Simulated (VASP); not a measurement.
# AcTe (R-3m) in VASP: a series of runs

The runs below take AcTe through single point, relaxation of shape and atoms at fixed volume, with PBEsol.

All numbers are computed with VASP 6.6.1; they aren't measurements. Logs are shortened: lines on timing, memory, paths and dates and some standing lists are left out, and cuts for length are marked.

### Step 1. The cell of the first run

The typed cell holds 2 atoms: a = 4.697 Å, b = 4.697 Å, c = 4.697 Å, α = 60.06°, β = 60.06°, γ = 60.06°.

### Step 2. Single point, PBEsol (36.67 Å³/atom)

File INCAR:

```
SYSTEM = AcTe
ALGO = Normal
EDIFF = 1E-7
ENCUT = 520
GGA = PS
ISIF = 2
ISMEAR = 0
LASPH = .True.
LCHARG = .False.
LREAL = .False.
LWAVE = .False.
NBANDS = 16
NELM = 100
PREC = Accurate
SIGMA = 0.05
```

File KPOINTS:

```
k-points
0
Gamma
  8 8 8
  0 0 0
```

File POSCAR:

```
AcTe
1.0
    2.3502401207      1.3569117664      3.8331349707
   -2.3502401207      1.3569117664      3.8331349707
    0.0000000000     -2.7138235327      3.8331349707
Ac Te
1 1
Direct
    0.5000000000      0.5000000000      0.5000000000
    0.0000000000      0.0000000000      0.0000000000
```

Potentials or basis: VASP PAW PBE potentials, release 64 (Ac, Te).

Started as:

```
$ cat potpaw_PBE.64/Ac/POTCAR potpaw_PBE.64/Te/POTCAR > POTCAR
$ mpirun -np 1 vasp_std > vasp.out
```

OUTCAR:

```text
SYSTEM = AcTe
   EDIFF = 1E-7
   ENCUT = 520
   GGA = PS
   ISIF = 2
   ISMEAR = 0
   LASPH = .True.
   LREAL = .False.
   NELM = 100
   PREC = Accurate

 ion  position               nearest neighbor table
   1  0.500  0.500  0.500-   2 3.32   2 3.32   2 3.32   2 3.32   2 3.32   2 3.32
   2  0.000  0.000  0.000-   1 3.32   1 3.32   1 3.32   1 3.32   1 3.32   1 3.32

  LATTYP: Found a trigonal (rhomboedric) cell.
 ALAT       =     4.6965691595
 COS(alpha) =     0.4991669003

  Lattice vectors:

 A1 = (   2.3502401207,   1.3569117664,   3.8331349707)
 A2 = (  -2.3502401207,   1.3569117664,   3.8331349707)
 A3 = (   0.0000000000,  -2.7138235327,   3.8331349707)

Analysis of symmetry for initial positions (statically):
=====================================================================
 Subroutine PRICEL returns:
 Original cell was already a primitive cell.

 Routine SETGRP: Setting up the symmetry group for a
 trigonal (rhombohedral) supercell.

 Subroutine GETGRP returns: Found 12 space group operations
 (whereof 12 operations were pure point group operations)
 out of a pool of 12 trial point group operations.

The static configuration has the point symmetry D_3d.

Analysis of symmetry for dynamics (positions and initial velocities):
=====================================================================
 Subroutine PRICEL returns:
 Original cell was already a primitive cell.

 Routine SETGRP: Setting up the symmetry group for a
 trigonal (rhombohedral) supercell.

 Subroutine GETGRP returns: Found 12 space group operations
 (whereof 12 operations were pure point group operations)
 out of a pool of 12 trial point group operations.

The dynamic configuration has the point symmetry D_3d.

 Subroutine INISYM returns: Found 12 space group operations
 (whereof 12 operations are pure point group operations),
 and found     1 'primitive' translations

----------------------------------------------------------------------------------------

                                     Primitive cell

  volume of cell :      73.3448

  direct lattice vectors                    reciprocal lattice vectors
     2.350240121  1.356911766  3.833134971     0.212744219  0.122827932  0.086961022
    -2.350240121  1.356911766  3.833134971    -0.212744219  0.122827932  0.086961022
     0.000000000 -2.713823533  3.833134971     0.000000000 -0.245655865  0.086961022

  length of vectors
     4.696569160  4.696569160  4.696569160     0.260593598  0.260593598  0.260593598

  position of ions in fractional coordinates (direct lattice)
     0.500000000  0.500000000  0.500000000
     0.000000000  0.000000000  0.000000000

  ion indices of the primitive-cell ions
   primitive index   ion index
                 1           1
                 2           2

----------------------------------------------------------------------------------------

 KPOINTS: k-points

Automatic generation of k-mesh.
 Grid dimensions read from file:
 generate k-points for:    8    8    8

 Generating k-lattice:

  Cartesian coordinates                     Fractional coordinates (reciprocal lattice)
     0.026593027  0.015353492  0.010870128     0.125000000  0.000000000  0.000000000
    -0.026593027  0.015353492  0.010870128     0.000000000  0.125000000  0.000000000
     0.000000000 -0.030706983  0.010870128     0.000000000  0.000000000  0.125000000

  Length of vectors
     0.032574200  0.032574200  0.032574200

  Shift w.r.t. Gamma in fractional coordinates (k-lattice)
     0.000000000  0.000000000  0.000000000

 Subroutine IBZKPT returns following result:
 ===========================================

 Found     65 irreducible k-points:

 Following reciprocal coordinates:
            Coordinates               Weight
  0.000000  0.000000  0.000000      1.000000
  0.125000  0.000000  0.000000      6.000000
  0.250000  0.000000  0.000000      6.000000
  0.375000  0.000000  0.000000      6.000000
  0.500000  0.000000  0.000000      3.000000
  0.125000  0.125000  0.000000      6.000000
[... 16 lines left out ...]
  0.250000  0.125000  0.125000      6.000000
  0.375000  0.125000  0.125000      6.000000
 [... further k-points ...]
   k-points           NKPTS =     65   k-points in BZ     NKDIM =     65   number of bands    NBANDS=     16
   number of dos      NEDOS =    301   number of ions     NIONS =      2
   total plane-waves  NPLWV =  46656
   dimension x,y,z NGX =    36 NGY =   36 NGZ =   36
   dimension x,y,z NGXF=    72 NGYF=   72 NGZF=   72
   ions per type =               1   1
   NGX,Y,Z   is equivalent  to a cutoff of  12.74, 12.74, 12.74 a.u.
   NGXF,Y,Z  is equivalent  to a cutoff of  25.49, 25.49, 25.49 a.u.
 SYSTEM =  AcTe
   PREC   = accura    normal or accurate (medium, high low for compatibility)
   ISTART =      0    job   : 0-new  1-cont  2-samecut
   ICHARG =      2    charge: 1-file 2-atom 10-const
   ISPIN  =      1    spin polarized calculation?
   LNONCOLLINEAR =      F non collinear calculations
   LSORBIT =      F    spin-orbit coupling
   LASPH  =      T    aspherical Exc in radial PAW
   ENCUT  =  520.0 eV  38.22 Ry    6.18 a.u.   8.73  8.73  8.73*2*pi/ulx,y,z
   NELM   =    100;   NELMIN=  2; NELMDL= -5     # of ELM steps
   EDIFF  = 0.1E-06   stopping-criterion for ELM
   LREAL  =      F    real-space projection
   EDIFFG = 0.1E-05   stopping-criterion for IOM
   NSW    =      0    number of steps for IOM
   IBRION =     -1    ionic relax: 0-MD 1-quasi-New 2-CG
   NFREE  =      0    steps in history (QN), initial steepest desc. (CG)
   ISIF   =      2    stress and relaxation
   ISYM   =      2    0-nonsym 1-usesym 2-fastsym
   POTIM  = 0.5000    time-step for ionic-motion
   TEBEG  =    0.0;   TEEND  =   0.0 temperature during run
   PSTRESS=    0.0 pullay stress
   NELECT =      17.0000    total number of electrons
   NUPDOWN=      -1.0000    fix difference up-down
   EMIN   =  10.00;   EMAX   =-10.00  energy-range for DOS
[... 5 lines left out ...]
     AMIX     =   0.40;   BMIX     =  1.00
     AMIX_MAG =   1.60;   BMIX_MAG =  1.00
  volume/ion in A,a.u.               =      36.67       247.48
  Fermi-wavevector in a.u.,A,eV,Ry     =   1.005622  1.900350 13.759238  1.011275
  Thomas-Fermi vector in A             =   2.138313
   LORBIT       =      0    0 simple, 1 ext, 2 COOP (PROOUT), +10 PAW based schemes
   GGA     = PS    functional components
   LHFCALC =     F    Hartree Fock is set to
   AEXX    =    0.0000 exact exchange contribution
   IVDW    =     0    specifies the selected vdW correction
   LEPSILON=     F    determine dielectric tensor
   LRPA    =     F    only Hartree local field effects (RPA)
 non-spin polarized calculation
 Gauss-broadening in eV      SIGMA  =   0.05
  energy-cutoff  :      520.00
  volume of cell :       73.34
 maximum number of plane-waves:      1996
   NGX = 17   NGY = 17   NGZ = 17

 number of electron      16.9999999 magnetization

 Free energy of the ion-electron system (eV)
  ---------------------------------------------------
  ext. energy  EPLUGINS =         0.00000000
  ---------------------------------------------------
  free energy    TOTEN  =       -11.03791104 eV

  energy without entropy =      -11.03625958  energy(sigma->0) =      -11.03708531

 E-fermi :   7.3304     XC(G=0):  -9.6228

 val. band max:        7.3143721573   @ k =  -0.2500   0.1250   0.1250
 cond. band min:       7.3564217272   @ k =   0.1250   0.0000   0.0000
 fundamental gap:      0.0420495699
 Fermi energy:         7.3303500667

 k-point     1 :       0.0000    0.0000    0.0000
  band No.  band energies     occupation
      1     -28.7827      2.00000
      2      -8.4598      2.00000
      3      -8.4598      2.00000
      4      -8.4585      2.00000
      5      -5.1104      2.00000
      6       4.7454      2.00000
[... 8 lines left out ...]
     15       9.8632      0.00000
     16      12.2073      0.00000

 k-point     2 :       0.1250    0.0000    0.0000
  band No.  band energies     occupation
      1     -28.7809      2.00000
      2      -8.5741      2.00000
      3      -8.4625      2.00000
      4      -8.4614      2.00000
      5      -4.9188      2.00000
      6       4.0633      2.00000
[... 8 lines left out ...]
     15      10.3016      0.00000
     16      12.1406      0.00000

 k-point     3 :       0.2500    0.0000    0.0000
  band No.  band energies     occupation
      1     -28.7766      2.00000
      2      -8.8146      2.00000
      3      -8.4690      2.00000
      4      -8.4681      2.00000
      5      -4.4768      2.00000
      6       2.9832      2.00000
[... 8 lines left out ...]
     15      11.1518      0.00000
     16      11.8483      0.00000

 k-point     4 :       0.3750    0.0000    0.0000
  band No.  band energies     occupation
      1     -28.7722      2.00000
      2      -9.0204      2.00000
      3      -8.4753      2.00000
      4      -8.4747      2.00000
      5      -4.0418      2.00000
      6       2.1652      2.00000
[... 8 lines left out ...]
     15      11.2515      0.00000
     16      11.2550      0.00000

 k-point     5 :       0.5000    0.0000    0.0000
  band No.  band energies     occupation
      1     -28.7705      2.00000
      2      -9.0981      2.00000
      3      -8.4780      2.00000
      4      -8.4774      2.00000
      5      -3.8580      2.00000
      6       1.8581      2.00000
[... 8 lines left out ...]
     15      11.6013      0.00000
     16      11.6031      0.00000

 k-point     6 :       0.1250    0.1250    0.0000
  band No.  band energies     occupation
      1     -28.7803      2.00000
      2      -8.5691      2.00000
      3      -8.4810      2.00000
      4      -8.4801      2.00000
      5      -4.8802      2.00000
      6       3.6723      2.00000
[... 8 lines left out ...]
     15      10.3957      0.00000
     16      12.1069      0.00000

 k-point     7 :       0.2500    0.1250    0.0000
  band No.  band energies     occupation
      1     -28.7768      2.00000
      2      -8.7389      2.00000
      3      -8.4978      2.00000
      4      -8.4857      2.00000
      5      -4.5873      2.00000
      6       3.0138      2.00000
[... 8 lines left out ...]
     15      11.0856      0.00000
     16      11.8382      0.00000

 k-point     8 :       0.3750    0.1250    0.0000
  band No.  band energies     occupation
      1     -28.7725      2.00000
      2      -8.9351      2.00000
      3      -8.5046      2.00000
      4      -8.4977      2.00000
      5      -4.2253      2.00000
      6       2.4614      2.00000
[... 8 lines left out ...]
     15      11.2033      0.00000
     16      11.6811      0.00000

 k-point     9 :       0.5000    0.1250    0.0000
  band No.  band energies     occupation
      1     -28.7698      2.00000
      2      -9.0442      2.00000
      3      -8.5193      2.00000
      4      -8.4965      2.00000
      5      -3.9923      2.00000
      6       2.1182      2.00000
[... 8 lines left out ...]
     15      11.3445      0.00000
     16      11.4841      0.00000
[... 172 lines left out ...]
 k-point    19 :       0.5000    0.3750    0.0000
  band No.  band energies     occupation
      1     -28.7668      2.00000
      2      -8.8170      2.00000
      3      -8.6411      2.00000
      4      -8.5857      2.00000
      5      -4.6307      2.00000
      6       3.5816      2.00000
[... 8 lines left out ...]
     15      11.2192      0.00000
     16      11.5298      0.00000

 k-point    20 :      -0.3750    0.3750    0.0000
  band No.  band energies     occupation
      1     -28.7666      2.00000
      2      -8.7817      2.00000
      3      -8.7594      2.00000
      4      -8.5570      2.00000
      5      -4.4372      2.00000
      6       3.2063      2.00000
[... 8 lines left out ...]
     15      11.5563      0.00000
     16      11.7633      0.00000

 k-point    21 :       0.5000    0.5000    0.0000
  band No.  band energies     occupation
      1     -28.7662      2.00000
      2      -8.8201      2.00000
      3      -8.6050      2.00000
      4      -8.6038      2.00000
      5      -4.7646      2.00000
      6       3.8198      2.00000
[... 8 lines left out ...]
     15      11.1005      0.00000
     16      11.1209      0.00000

 k-point    22 :       0.1250    0.1250    0.1250
  band No.  band energies     occupation
      1     -28.7809      2.00000
      2      -8.5730      2.00000
      3      -8.4626      2.00000
      4      -8.4626      2.00000
      5      -4.9187      2.00000
      6       4.0666      2.00000
[... 8 lines left out ...]
     15      10.3053      0.00000
     16      12.1572      0.00000

 k-point    23 :       0.2500    0.1250    0.1250
  band No.  band energies     occupation
      1     -28.7782      2.00000
      2      -8.6961      2.00000
      3      -8.5034      2.00000
      4      -8.4543      2.00000
      5      -4.6703      2.00000
      6       3.3238      2.00000
[... 8 lines left out ...]
     15      10.8253      0.00000
     16      11.8664      0.00000

 k-point    24 :       0.3750    0.1250    0.1250
  band No.  band energies     occupation
      1     -28.7739      2.00000
      2      -8.8841      2.00000
      3      -8.5325      2.00000
      4      -8.4610      2.00000
      5      -4.2975      2.00000
      6       2.5769      2.00000
[... 8 lines left out ...]
     15      11.4875      0.00000
     16      11.7089      0.00000

 [... further k-points ...]

------------------------ aborting loop because EDIFF is reached ----------------------------------------

  FORCE on cell =-STRESS in cart. coord.  units (eV):
  Direction    XX          YY          ZZ          XY          YZ          ZX
  --------------------------------------------------------------------------------------
  -------------------------------------------------------------------------------------
  Total       -0.4977629     -0.4977629     -0.4903283      0.0000000     -0.0000000      0.0000000
  in kB      -10.8733631    -10.8733631    -10.7109582      0.0000000     -0.0000000      0.0000000
  external PRESSURE =     -10.8192282 kB  Pullay stress =       0.0000000 kB

 VOLUME and BASIS-vectors are now :
 -----------------------------------------------------------------------------
  energy-cutoff  :      520.00
  volume of cell :       73.34
      direct lattice vectors                 reciprocal lattice vectors
     2.350240121  1.356911766  3.833134971     0.212744219  0.122827932  0.086961022
    -2.350240121  1.356911766  3.833134971    -0.212744219  0.122827932  0.086961022
     0.000000000 -2.713823533  3.833134971     0.000000000 -0.245655865  0.086961022

 POSITION                                       TOTAL-FORCE (eV/Angst)
 -----------------------------------------------------------------------------------
      0.00000      0.00000      5.74970        -0.000000     -0.000000     -0.000000
      0.00000      0.00000      0.00000         0.000000      0.000000      0.000000
 -----------------------------------------------------------------------------------
    total drift:                               -0.000000     -0.000000      0.000000

  FREE ENERGIE OF THE ION-ELECTRON SYSTEM (eV)
  ---------------------------------------------------
  free  energy   TOTEN  =       -11.0379110444 eV

  energy  without entropy=      -11.0362595758  energy(sigma->0) =      -11.03708531
```

Wall time 38 s (1 thread of Intel Xeon 6975P-C (Granite Rapids), shared host); peak memory 0.27 GiB.

What came out:

| Property | Result |
| --- | --- |
| Free energy | -11.0379 eV |
| Pressure | -1.1 GPa |
| Band gap on the k mesh | zero (an odd number of electrons rules out a gap without spin polarisation) |

Caveat: the PAW data sets were made with another functional, which shifts forces and pressure a little; spin-orbit coupling is left out, which moves the levels of the heavy elements; an odd number of electrons without spin polarisation forces a metal; a magnetic or distorted state may lie lower.

### Step 3. Relaxation of shape and atoms at fixed volume, PBEsol (36.67 Å³/atom)

File INCAR:

```
  PREC = Accurate
  ENCUT = 600
  EDIFF = 1E-7
  ISMEAR = 0
  SIGMA = 0.05
  LREAL = False
  LASPH = True
  NELM = 100
  ALGO = Normal
  ISIF = 4
  LWAVE = False
  LCHARG = False
  GGA = PS
  IBRION = 2
  NSW = 60
  EDIFFG = -0.01
```

File KPOINTS:

```
Automatic mesh
0
Gamma
  8 8 8
```

POSCAR is that of step 2.

Potentials or basis: VASP PAW PBE potentials, release 64 (Ac, Te).

Started as:

```
$ cat potpaw_PBE.64/Ac/POTCAR potpaw_PBE.64/Te/POTCAR > POTCAR
$ mpirun -np 1 vasp_std > vasp.out
```

It took 41 s on 1 thread of Intel Xeon 6975P-C (Granite Rapids), shared host; peak memory 0.31 GiB.

It converged, with:

* Free energy: -11.0379 eV
* Pressure after relaxing: -1.1 GPa
* Band gap on the k mesh: zero (an odd number of electrons rules out a gap without spin polarisation)

Final structure:
```
CELL_PARAMETERS angstrom
2.35024 1.35691 3.83313
-2.35024 1.35691 3.83313
0.00000 -2.71382 3.83313
ATOMIC_POSITIONS crystal
Ac 0.50000 0.50000 0.50000
Te 0.00000 0.00000 0.00000
```

Levels at points of the mesh, in eV from the Fermi level:
| k point | band 5 | band 6 | band 7 | band 8 | band 9 | band 10 | band 11 | band 12 |
| --- | --- | --- | --- | --- | --- | --- | --- | --- |
| (0.00, 0.00, 0.00) | -12.44 | -2.58 | -2.58 | -2.58 | 0.03 | 0.03 | 0.04 | 0.37 |
| (0.50, 0.00, 0.00) | -11.19 | -5.47 | -4.00 | -4.00 | 1.31 | 2.39 | 2.52 | 2.53 |
| (0.50, 0.50, 0.00) | -12.09 | -3.51 | -2.84 | -2.84 | -1.64 | 1.77 | 2.02 | 3.52 |
| (0.50, 0.50, 0.50) | -11.19 | -5.47 | -4.01 | -4.01 | 1.31 | 2.40 | 2.53 | 2.53 |

Caveat: the PAW data sets were made with another functional, which shifts forces and pressure a little; spin-orbit coupling is left out, which moves the levels of the heavy elements; an odd number of electrons without spin polarisation forces a metal; a magnetic or distorted state may lie lower.

The gap in the log of VASP goes by the Fermi energy; the results here count the filled bands.